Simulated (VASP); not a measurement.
# Ga16NO23 (a cell with a defect) in VASP: a series of runs, part 3 of 3

VASP 6.6.1. Earlier steps stand in the parts before.

## (5) Single point, PBE

Input file INCAR:

```
  ALGO = Normal
  EDIFF = 1E-7
  ENCUT = 520
  GGA = PE
  ISIF = 2
  ISMEAR = 0
  LASPH = True
  LCHARG = False
  LREAL = Auto
  LWAVE = False
  NBANDS = 202
  NELECT = 350.0
  NELM = 60
  PREC = Accurate
  SIGMA = 0.01
```

Input file KPOINTS:

```
Automatic mesh
0
Gamma
  1 1 1
  0.25 0.25 0.25
```

Input file POSCAR:

```
Ga16NO23
1.0
    2.5289754451      1.4601046709      4.5413080054
   -5.0579508901      2.9202093417      9.0826160107
    0.0000000000     -5.8404185822      9.0826160433
Ga O N
16 23 1
Direct
    0.8085018957      0.4343825137      0.4298651251
    0.7091241714      0.3162790379      0.2832182408
    0.1539434386      0.0662375979      0.0724071546
    0.3816705458      0.1706021806      0.1751579746
    0.8635496615      0.4252148099      0.9238328995
    0.6518697958      0.3179671816      0.8219799441
    0.1542416393      0.0510202125      0.5857334233
    0.3832397780      0.1837277843      0.6767667767
    0.8537216501      0.9257026909      0.4272453849
    0.6409626144      0.8168925603      0.3250871429
    0.1379493297      0.5723543096      0.0685591778
    0.3462558968      0.6730539276      0.1813085346
    0.8584163932      0.9281721875      0.9308993479
    0.6382157370      0.8234244688      0.8262309160
    0.1102342239      0.5786208055      0.5799964517
    0.3498932138      0.6706850213      0.6819043165
    0.7624558576      0.2184564729      0.0278017033
    0.4476083605      0.0331872127      0.3774550663
    0.0610602284      0.3696632384      0.2240729018
    0.3071151915      0.3661788561      0.4458493704
    0.9668291026      0.1142782335      0.2757262802
    0.5580738819      0.4744175939      0.1150060245
    0.7942947603      0.2183322131      0.5326379426
    0.4608942848      0.0252670949      0.8745799054
    0.0532990782      0.3722839870      0.7313240997
    0.2559160994      0.2730245870      0.9760883929
    0.9690681700      0.1244379674      0.7733850565
    0.5553509974      0.4723117309      0.6285142286
    0.7395138046      0.7209890875      0.0293699677
    0.0500516585      0.8708584030      0.2249963216
    0.2437165318      0.7749827223      0.4735225082
    0.9162842228      0.6233193015      0.2748335218
    0.5570138437      0.9709771302      0.1272120830
    0.7255172734      0.7308353281      0.5291601571
    0.4442117362      0.5227788197      0.8764528989
    0.0527389306      0.8658504776      0.7310244589
    0.2467024269      0.7752255281      0.9751844984
    0.9364046325      0.6279810272      0.7752723812
    0.5505637217      0.9895713758      0.6174280374
    0.3864996091      0.5097542643      0.3964979977
```

Potentials or basis: VASP PAW PBE potentials, release 64 (Ga_d, O, N).

Launch:

```console
cat potpaw_PBE.64/Ga_d/POTCAR potpaw_PBE.64/O/POTCAR potpaw_PBE.64/N/POTCAR > POTCAR
mpirun -np 1 vasp_std > vasp.out
```

OUTCAR:

```text
EDIFF = 1E-7
   ENCUT = 520
   GGA = PE
   ISIF = 2
   ISMEAR = 0
   LASPH = True
   LREAL = Auto
   NELECT = 350.0
   NELM = 60
   PREC = Accurate

 ion  position               nearest neighbor table
   1  0.809  0.434  0.430-  28 1.92  32 1.93  23 1.97  40 2.12  19 2.14  20 2.44   2 2.90
   2  0.709  0.316  0.283-  21 1.83  22 1.87  20 1.89  19 1.95  40 2.30   4 2.81   1 2.90
   3  0.154  0.066  0.072-  17 1.94  24 1.94  30 1.97  21 2.08  33 2.10  26 2.12   4 2.92
   4  0.382  0.171  0.175-  17 1.90  18 1.93  19 1.99  33 2.05  26 2.11  21 2.15   2 2.81   3 2.92

   5  0.864  0.425  0.924-  22 1.92  38 1.96  26 1.97  25 2.00  17 2.10  35 2.13   6 2.86  15 2.89

   6  0.652  0.318  0.822-  28 1.94  27 1.94  26 1.96  25 2.10  35 2.11  17 2.13   5 2.86
   7  0.154  0.051  0.586-  36 1.87  23 1.88  18 1.94  39 2.03  27 2.09  13 2.89
   8  0.383  0.184  0.677-  25 1.94  24 1.94  23 1.97  39 2.09  27 2.18  20 2.24
   9  0.854  0.926  0.427-  21 1.93  31 1.94  39 1.98  18 2.05  34 2.07  30 2.10  10 2.88  15 2.91

  10  0.641  0.817  0.325-  32 1.94  33 1.95  31 1.95  34 2.07  30 2.11  18 2.22   9 2.88
  11  0.138  0.572  0.069-  35 1.93  29 1.94  19 1.97  32 2.08  37 2.11  22 2.12  12 2.89
  12  0.346  0.673  0.181-  30 1.95  29 1.96  40 2.02  37 2.09  22 2.11  32 2.20  11 2.89
  13  0.858  0.928  0.931-  37 1.92  33 1.93  27 1.99  24 2.07  36 2.12  29 2.17   7 2.89  14 2.90

  14  0.638  0.823  0.826-  37 1.95  38 1.96  39 2.06  29 2.07  24 2.08  36 2.08  13 2.90
  15  0.110  0.579  0.580-  34 1.94  40 1.95  25 1.96  38 2.02  31 2.09  28 2.24  16 2.85   5 2.89
                             9 2.91
  16  0.350  0.671  0.682-  35 1.94  34 1.94  36 1.95  28 2.04  38 2.08  31 2.13  15 2.85
  17  0.762  0.218  0.028-   4 1.90   3 1.94   5 2.10   6 2.13
  18  0.448  0.033  0.377-   4 1.93   7 1.94   9 2.05  10 2.22
  19  0.061  0.370  0.224-   2 1.95  11 1.97   4 1.99   1 2.14
  20  0.307  0.366  0.446-  40 1.56   2 1.89   8 2.24   1 2.44
  21  0.967  0.114  0.276-   2 1.83   9 1.93   3 2.08   4 2.15
  22  0.558  0.474  0.115-   2 1.87   5 1.92  12 2.11  11 2.12
  23  0.794  0.218  0.533-   7 1.88   1 1.97   8 1.97
  24  0.461  0.025  0.875-   8 1.94   3 1.94  13 2.07  14 2.08
  25  0.053  0.372  0.731-   8 1.94  15 1.96   5 2.00   6 2.10
  26  0.256  0.273  0.976-   6 1.96   5 1.97   4 2.11   3 2.12
  27  0.969  0.124  0.773-   6 1.94  13 1.99   7 2.09   8 2.18
  28  0.555  0.472  0.629-   1 1.92   6 1.94  16 2.04  15 2.24
  29  0.740  0.721  0.029-  11 1.94  12 1.96  14 2.07  13 2.17
[... 8 lines left out ...]
  38  0.936  0.628  0.775-   5 1.96  14 1.96  15 2.02  16 2.08
  39  0.551  0.990  0.617-   9 1.98   7 2.03  14 2.06   8 2.09
  40  0.386  0.510  0.396-  20 1.56  15 1.95  12 2.02   1 2.12   2 2.30

  LATTYP: Found a base centered monoclinic cell.
 ALAT       =    14.7964817519
 B/A-ratio  =     0.6836693986
 C/A-ratio  =     0.3648959281
 COS(beta)  =    -0.0893300005

  Lattice vectors:

 A1 = (   7.5869263352,  -1.4601046708,  -4.5413080053)
 A2 = (   2.5289754451,   7.3005232531,  -4.5413080379)
 A3 = (   2.5289754451,   1.4601046709,   4.5413080054)

Analysis of symmetry for initial positions (statically):
=====================================================================
 Subroutine PRICEL returns:
 Original cell was already a primitive cell.

 Routine SETGRP: Setting up the symmetry group for a
 base centered monoclinic supercell.

 Subroutine GETGRP returns: Found  1 space group operations
 (whereof  1 operations were pure point group operations)
 out of a pool of  4 trial point group operations.

The static configuration has the point symmetry C_1 .

Analysis of symmetry for dynamics (positions and initial velocities):
=====================================================================
 Subroutine PRICEL returns:
 Original cell was already a primitive cell.
[... 146 lines left out ...]
   dimension x,y,z NGXF=    80 NGYF=  160 NGZF=  160
   ions per type =              16  23   1
   NGX,Y,Z   is equivalent  to a cutoff of  12.32, 12.32, 12.32 a.u.
   NGXF,Y,Z  is equivalent  to a cutoff of  24.63, 24.63, 24.63 a.u.
 SYSTEM =  unknown system
   PREC   = accura    normal or accurate (medium, high low for compatibility)
   ISTART =      0    job   : 0-new  1-cont  2-samecut
   ICHARG =      2    charge: 1-file 2-atom 10-const
   ISPIN  =      1    spin polarized calculation?
   LNONCOLLINEAR =      F non collinear calculations
   LSORBIT =      F    spin-orbit coupling
   LASPH  =      T    aspherical Exc in radial PAW
   ENCUT  =  520.0 eV  38.22 Ry    6.18 a.u.  10.04 20.08 20.08*2*pi/ulx,y,z
   NELM   =     60;   NELMIN=  2; NELMDL= -5     # of ELM steps
   EDIFF  = 0.1E-06   stopping-criterion for ELM
   LREAL  =      T    real-space projection
   EDIFFG = 0.1E-05   stopping-criterion for IOM
   NSW    =      0    number of steps for IOM
   IBRION =     -1    ionic relax: 0-MD 1-quasi-New 2-CG
   NFREE  =      0    steps in history (QN), initial steepest desc. (CG)
   ISIF   =      2    stress and relaxation
   ISYM   =      2    0-nonsym 1-usesym 2-fastsym
   POTIM  = 0.5000    time-step for ionic-motion
   TEBEG  =    0.0;   TEEND  =   0.0 temperature during run
   PSTRESS=    0.0 pullay stress
   NELECT =     350.0000    total number of electrons
   NUPDOWN=      -1.0000    fix difference up-down
   EMIN   =  10.00;   EMAX   =-10.00  energy-range for DOS
   EFERMI =   0.00;   METHOD = LEGACY
   ISMEAR =     0;   SIGMA  =   0.01  broadening in eV -4-tet -1-fermi 0-gaus
   EFERMI_NEDOS =   21; number of points for ismear=-14 and -15
   IALGO  =     38    algorithm
   IMIX   =      4    mixing-type and parameters
     AMIX     =   0.40;   BMIX     =  1.00
     AMIX_MAG =   1.60;   BMIX_MAG =  1.00
  volume/ion in A,a.u.               =      10.06        67.90
  Fermi-wavevector in a.u.,A,eV,Ry     =   1.562634  2.952950 33.223043  2.441825
  Thomas-Fermi vector in A             =   2.665524
   LORBIT       =      0    0 simple, 1 ext, 2 COOP (PROOUT), +10 PAW based schemes
   GGA     = PE    functional components
   LHFCALC =     F    Hartree Fock is set to
   AEXX    =    0.0000 exact exchange contribution
   IVDW    =     0    specifies the selected vdW correction
   LEPSILON=     F    determine dielectric tensor
   LRPA    =     F    only Hartree local field effects (RPA)
 non-spin polarized calculation
 Gauss-broadening in eV      SIGMA  =   0.01
  energy-cutoff  :      520.00
  volume of cell :      402.46
 maximum number of plane-waves:     10836
 NGX is ok and might be reduce to    40
   NGX = 21   NGY = 41   NGZ = 41

 number of electron     350.0000008 magnetization

 Free energy of the ion-electron system (eV)
  ---------------------------------------------------
  ext. energy  EPLUGINS =         0.00000000
  ---------------------------------------------------
  free energy    TOTEN  =      -240.81833782 eV

  energy without entropy =     -240.81833782  energy(sigma->0) =     -240.81833782

 E-fermi :   4.6465     XC(G=0): -11.9209

 val. band max:        4.5348789725   @ k =   0.2500   0.2500   0.2500
 cond. band min:       7.4590626509   @ k =   0.2500   0.2500   0.2500
 fundamental gap:      2.9241836784
 Fermi energy:         4.6465179708

 k-point     1 :       0.2500    0.2500    0.2500
  band No.  band energies     occupation
      1     -15.0767      2.00000
      2     -14.3048      2.00000
      3     -13.7828      2.00000
      4     -13.6474      2.00000
      5     -13.5974      2.00000
      6     -13.5308      2.00000
[... 179 lines left out ...]
    186      10.8022      0.00000
    187      10.9496      0.00000
 [bands above 187 left out]

------------------------ aborting loop because EDIFF is reached ----------------------------------------

  FORCE on cell =-STRESS in cart. coord.  units (eV):
  Direction    XX          YY          ZZ          XY          YZ          ZX
  --------------------------------------------------------------------------------------
  -------------------------------------------------------------------------------------
  Total        1.4294315     -2.3506723     -5.4913569      1.1300719     -5.5121008      0.4794946
  in kB        5.6905354     -9.3579750    -21.8609714      4.4987916    -21.9435525      1.9088576
  external PRESSURE =      -8.5094703 kB  Pullay stress =       0.0000000 kB

 VOLUME and BASIS-vectors are now :
 -----------------------------------------------------------------------------
  energy-cutoff  :      520.00
  volume of cell :      402.46
      direct lattice vectors                 reciprocal lattice vectors
     2.528975445  1.460104671  4.541308005     0.197708523  0.114147069  0.073400291
    -5.057950890  2.920209342  9.082616011    -0.098854262  0.057073535  0.036700146
     0.000000000 -5.840418582  9.082616043     0.000000000 -0.114147069  0.036700146

 POSITION                                       TOTAL-FORCE (eV/Angst)
 -----------------------------------------------------------------------------------
     -0.15240     -0.06161     11.52129         0.029460      0.018675      0.023630
      0.19363      0.30488      8.66535         0.037442      0.001220     -0.014600
      0.05429     -0.00469      1.95836         0.000608      0.002551     -0.020216
      0.10234      0.03248      4.87369        -0.011834     -0.001892      0.011613
      0.03318     -2.89298     16.17453        -0.001742     -0.001296      0.015120
      0.04030     -2.92038     13.31404         0.002463     -0.004881     -0.011904
[... 32 lines left out ...]
     -3.61284      0.08760     17.09604         0.010859     -0.001862      0.016767
     -1.60086     -0.26280      9.98636        -0.065083      0.057134      0.055773
 -----------------------------------------------------------------------------------
    total drift:                                0.003253      0.020201      0.000531

  FREE ENERGIE OF THE ION-ELECTRON SYSTEM (eV)
  ---------------------------------------------------
  free  energy   TOTEN  =      -240.8183378177 eV

  energy  without entropy=     -240.8183378177  energy(sigma->0) =     -240.81833782
```

It took 9.5 min on 1 thread of Intel Xeon 6975P-C (Granite Rapids), shared host; peak memory 0.57 GiB.

What came out:

```yaml
Free_energy: -240.8183 eV
Largest_force: 0.112 eV/Å
```

Forces in eV/Å, atoms in the order of the input:
```
Ga   0.029  0.019  0.024
Ga   0.037  0.001 -0.015
Ga   0.001  0.003 -0.020
Ga  -0.012 -0.002  0.012
Ga  -0.002 -0.001  0.015
Ga   0.002 -0.005 -0.012
Ga  -0.008  0.004  0.002
Ga  -0.012  0.003 -0.016
Ga   0.007  0.002  0.012
Ga  -0.005  0.005 -0.008
Ga   0.003  0.006  0.001
Ga   0.024 -0.049  0.020
Ga   0.005 -0.006  0.006
Ga  -0.003 -0.008 -0.016
Ga   0.019  0.023 -0.024
Ga  -0.002 -0.002  0.015
O   -0.002  0.005 -0.002
O   -0.005  0.004 -0.001
O    0.007 -0.001  0.017
O   -0.002 -0.075 -0.083
O   -0.002 -0.014  0.006
O   -0.015 -0.008  0.011
O   -0.006  0.015 -0.010
O   -0.002  0.003 -0.003
O   -0.001  0.005 -0.001
O   -0.010 -0.001 -0.001
O    0.010  0.014  0.006
O   -0.008  0.002 -0.012
O   -0.002  0.000  0.006
O   -0.003  0.001  0.001
O    0.002 -0.002  0.007
O    0.007  0.004 -0.004
O   -0.002  0.000 -0.001
O   -0.006 -0.003  0.004
O    0.002  0.007  0.000
O    0.008  0.002 -0.003
O    0.004  0.003  0.000
O   -0.004 -0.008 -0.005
O    0.011 -0.002  0.017
N   -0.065  0.057  0.056
```

Levels at points of the mesh, in eV from the Fermi level:
```
           k point  band 173  band 174  band 175  band 176  band 177  band 178
(0.25, 0.25, 0.25)     -0.64     -0.34     -0.11      2.81      4.06      5.11
```

Caveat: the k points lie up to 1.17 Å⁻¹ apart, too coarse for converged energies, forces and pressures; the cell carries a net charge on a neutralising background, which shifts energy and pressure; the cell is charged against a uniform background, so pressure and absolute levels hang on convention.

## (6) Single point, PBE, collinear spin, ferromagnetic start

Input file INCAR:

```
SYSTEM = Ga16NO23
ALGO     = Normal         ! electronic algorithm
EDIFF    = 1E-6           ! SCF threshold, eV
ENCUT    = 520            ! plane-wave cutoff, eV
GGA      = PE             ! functional
ISIF     = 2              ! what is computed and relaxed
ISMEAR   = 0              ! smearing method
ISPIN    = 2              ! spin polarisation
LASPH    = .TRUE.         ! aspherical terms in the spheres
LCHARG   = .FALSE.        ! write CHGCAR
LORBIT   = 11             ! projections on sites
LREAL    = Auto         
LWAVE    = .FALSE.        ! write WAVECAR
MAGMOM   = 0 0 0 0 0 0 0 0 0 0 0 0 0 0 0 0 0 0 0.01 0.06 0 0.01 0.01 0 0.01 0 0 0.01 0.01 0.01 0.01 0.08 0 0 0 0 0 0 0.01 0.61 ! initial moments
NBANDS   = 206            ! bands
NELM     = 150            ! most SCF steps
NUPDOWN  = 1.0            ! fixed moment
PREC     = Accurate       ! precision mode
SIGMA    = 0.01           ! smearing width, eV
```

KPOINTS is that of step 5.

Input file POSCAR:

```
Ga16NO23
1.0
    2.5289754451      1.4601046709      4.5413080054
   -5.0579508901      2.9202093417      9.0826160107
    0.0000000000     -5.8404185822      9.0826160433
Ga O N
16 23 1
Direct
    0.8559383918      0.4221975504      0.4337479926
    0.6547146450      0.3244053651      0.3166399497
    0.1449997524      0.0729576102      0.0716192370
    0.3604039199      0.1760130817      0.1782259223
    0.8574912503      0.4278741466      0.9269789376
    0.6457133408      0.3209743365      0.8236035624
    0.1486032757      0.0681099839      0.5754337804
    0.3597235132      0.1792923166      0.6774182958
    0.8551711682      0.9294913311      0.4270868166
    0.6420603623      0.8213855011      0.3243424065
    0.1448546718      0.5702241662      0.0735179002
    0.3556019126      0.6815787392      0.1752100124
    0.8562942060      0.9274283795      0.9293573113
    0.6454638849      0.8226880099      0.8221768170
    0.1388074670      0.5748570802      0.5727845588
    0.3558622798      0.6766327686      0.6795011000
    0.7518413082      0.2225547363      0.0262550720
    0.4471048632      0.0280432926      0.3761022958
    0.0604620720      0.3720155087      0.2233348493
    0.2571911985      0.2809150096      0.4731932302
    0.9483034248      0.1254852830      0.2763254218
    0.5545007130      0.4735037202      0.1220999668
    0.7598073021      0.2203399927      0.5286788221
    0.4486824937      0.0267673575      0.8750500356
    0.0545129021      0.3746911931      0.7256466044
    0.2508207006      0.2759053476      0.9739892443
    0.9503270033      0.1241828349      0.7771565085
    0.5562646825      0.4727867420      0.6279130538
    0.7531872724      0.7243153559      0.0245173342
    0.0477336881      0.8775481023      0.2225888972
    0.2461813067      0.7792398345      0.4747168293
    0.9297542578      0.6233576673      0.2787455316
    0.5523469923      0.9727982892      0.1263549209
    0.7433190365      0.7264936289      0.5273931241
    0.4457873523      0.5263517786      0.8759899370
    0.0548496550      0.8735235169      0.7255998798
    0.2503926980      0.7762138120      0.9758053005
    0.9459844933      0.6257810399      0.7757935628
    0.5541947102      0.9747218977      0.6250848230
    0.4356364952      0.5299552069      0.3750813590
```

Potentials or basis: VASP PAW PBE potentials, release 64 (Ga_d, O, N).

Launch:

```console
cat potpaw_PBE.64/Ga_d/POTCAR potpaw_PBE.64/O/POTCAR potpaw_PBE.64/N/POTCAR > POTCAR
mpirun -np 1 vasp_std > vasp.out
```

Run time: 8.6 min. Hardware: 1 thread of Intel Xeon Platinum 8259CL at 2.50GHz (Skylake/Cascade Lake), shared host; peak memory 0.81 GiB.

Results (log left out):

- Free energy: -235.9603 eV
- Pressure: 1.9 GPa
- Largest force: 0.074 eV/Å
- Net moment: 1.00 μB per cell
- Site moments: Ga +0.01, +0.00, -0.00, -0.01 (each value once); O +0.00, +0.01, +0.05, +0.07, -0.00 (each value once); N +0.51 μB
- Valence electrons inside the program's atomic spheres: Ga 11.60, 11.61, 11.59, 11.58, 11.63 (each value once); O 5.05, 5.03, 5.06 (each value once); N 3.65

Forces in eV/Å, atoms in the order of the input:
```
Ga  -0.017 -0.004 -0.001
Ga  -0.030 -0.014  0.016
Ga  -0.004  0.004 -0.012
Ga  -0.001  0.004  0.011
Ga   0.010  0.001  0.006
Ga   0.000  0.008 -0.013
Ga  -0.019  0.010 -0.004
Ga  -0.002 -0.002  0.020
Ga   0.002 -0.001  0.015
Ga  -0.001 -0.005 -0.010
Ga   0.003  0.000 -0.012
Ga   0.029 -0.058  0.036
Ga  -0.008  0.004  0.014
Ga  -0.004  0.004 -0.005
Ga   0.030  0.032 -0.031
Ga   0.005  0.003  0.005
O    0.000 -0.005  0.000
O    0.001  0.002 -0.003
O    0.002  0.007  0.008
O    0.008 -0.009 -0.009
O    0.002 -0.005 -0.007
O   -0.001  0.003 -0.003
O    0.012 -0.004 -0.007
O    0.006 -0.002 -0.004
O   -0.006  0.003  0.000
O    0.001 -0.003  0.004
O    0.005 -0.003 -0.001
O   -0.012  0.002 -0.009
O    0.000 -0.005 -0.001
O   -0.005  0.006  0.000
O   -0.004  0.001  0.002
O    0.000  0.007  0.004
O    0.003 -0.005  0.000
O   -0.002  0.001  0.004
O   -0.005  0.000  0.000
O    0.007  0.003 -0.003
O   -0.005  0.002 -0.004
O   -0.004 -0.001  0.006
O    0.007  0.001  0.000
N   -0.001  0.018 -0.013
```

Stress tensor (GPa, compression positive):
```
 2.34 -0.11 -0.17
-0.11  1.99 -0.53
-0.17 -0.53  1.31
```

Caveat: the k points lie up to 1.17 Å⁻¹ apart, too coarse for converged energies, forces and pressures; the total moment is fixed, so each spin has its own Fermi level and the state may be an excited one.
